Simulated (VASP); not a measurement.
Here is a VASP 6.6.1 calculation.

Contents of INCAR:

```
PREC = Accurate
ENCUT = 600
EDIFF = 1E-6
ISMEAR = -1
SIGMA = 0.05
LREAL = F
LASPH = T
NELM = 60
ALGO = Normal
ISIF = 3
LWAVE = F
LCHARG = F
GGA = CA
IBRION = 2
NSW = 32
EDIFFG = -0.005
PSTRESS = -26.0
```

Contents of KPOINTS:

```
regular mesh
0
Gamma
  16 16 16
```

POSCAR

```
Au
1.0
   -2.6135293730      2.6135293730      1.3476450672
    2.6135293730     -2.6135293730      1.3476450672
    2.6135293730      2.6135293730     -1.3476450672
Au
2
Direct
   -0.3750000000     -0.1250000000     -0.2500000000
    0.3750000000      0.1250000000      0.2500000000
```

Potentials or basis: VASP PAW LDA potentials, release 64 (Au).

Run with:

```console
$ cat potpaw_LDA.64/Au/POTCAR > POTCAR
$ mpirun -np 1 vasp_std > vasp.out
```

Task: Estimate the space group after relaxing (to 0.1 Å).

Result: I4_1/amd (No. 141).

Task: Estimate the band gap on the k mesh.

Result: Zero (bands 11 and 12 overlap by 4.69 eV).

Task: Estimate the relaxed cell.

Result: a = 3.938 Å, b = 3.938 Å, c = 3.938 Å, α = 96.74°, β = 96.74°, γ = 139.92°.

Step by step:
```tsv
step	energy change (eV)	largest force (eV/Å)	pressure (GPa)	volume (Å³)
1	0.0000	0.0000	-2.08	36.82
2	0.0054	0.0000	-3.34	37.14
3	0.0019	0.0000	-2.59	36.95
```

Caveat: the cell is relaxed towards a set pressure, so the run minimises the enthalpy, not the energy; spin-orbit coupling is left out, which moves the levels of the heavy elements.

The LDA cell relaxation behind this (2 atoms in its input) took 7 min of wall time on one MPI rank of Intel Xeon 8259CL. The host was shared with other jobs.
